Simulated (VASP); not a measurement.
Wanted: the native input for a VASP 6.6.1 run.

```yaml
Task: relaxation of cell and atoms
Functional: revPBE
Potentials_or_basis: VASP PAW PBE potentials, release 64 (Se, Sn_d)
Cutoff: 500 eV
k_mesh: 5 × 5 × 5
Occupations: fermi-dirac, width 0.1 eV
Spin: no spin polarisation
Dipole_correction: no
Further_INCAR_settings: ALGO = Normal; EDIFF = 1e-07; IBRION = 2; EDIFFG = -0.01; NSW = 80; ISIF = 3
```

The structure of Sn3Se lies in POSCAR:

```
Sn3Se
1.0
    0.0000000000      3.7350000000      3.7350000000
    3.7350000000      0.0000000000      3.7350000000
    3.7350000000      3.7350000000      0.0000000000
Se Sn
1 3
Direct
    0.0000000000      0.0000000000      0.0000000000
    0.5000000000      0.5000000000      0.5000000000
    0.2500000000      0.2500000000      0.2500000000
    0.7500000000      0.7500000000      0.7500000000
```

One way to write it, as run:

INCAR

```
PREC     = Accurate       # precision mode
ENCUT    = 500            # plane-wave cutoff, eV
EDIFF    = 1E-7           # SCF threshold, eV
ISMEAR   = -1             # smearing method
SIGMA    = 0.1            # smearing width, eV
LREAL    = F              # projectors in reciprocal space
LASPH    = T              # aspherical terms in the spheres
NELM     = 120            # most SCF steps
ALGO     = Normal         # electronic algorithm
ISIF     = 3              # what is computed and relaxed
LWAVE    = F              # write WAVECAR
LCHARG   = F              # write CHGCAR
GGA      = RE             # functional
IBRION   = 2              # ionic algorithm
NSW      = 80             # ionic steps
EDIFFG   = -0.01          # ionic threshold
GGA_COMPAT= F            
NELMIN   = 4
```

KPOINTS

```
Automatic mesh
0
Gamma
  5 5 5
```

Potentials or basis: VASP PAW PBE potentials, release 64 (Se, Sn_d).

Run with:

```sh
$ cat potpaw_PBE.64/Se/POTCAR potpaw_PBE.64/Sn_d/POTCAR > POTCAR
$ mpirun -np 1 vasp_std > vasp.out
```

Results of the run:

```
Relaxed volume                        : 26.62 Å³/atom
Relaxed cell                          : a = 5.320 Å, b = 5.320 Å, c = 5.320 Å, α = 60.00°, β = 60.00°, γ = 60.00°
Space group after relaxing (to 0.1 Å) : Fm-3m (No. 225)
Energy gained by relaxing             : 1.8 meV/atom
Ionic steps                           : 3
Pressure after relaxing               : 0.0 GPa
```

Caveat: the highest band is partly filled, so the run has too few bands; the PAW data sets were made with another functional, which shifts forces and pressure a little.

It took 68 s on 1 thread of Intel(R) Xeon(R) Platinum 8375C CPU @ 2.90GHz (Ice Lake), on a shared host, peak memory 0.25 GiB.
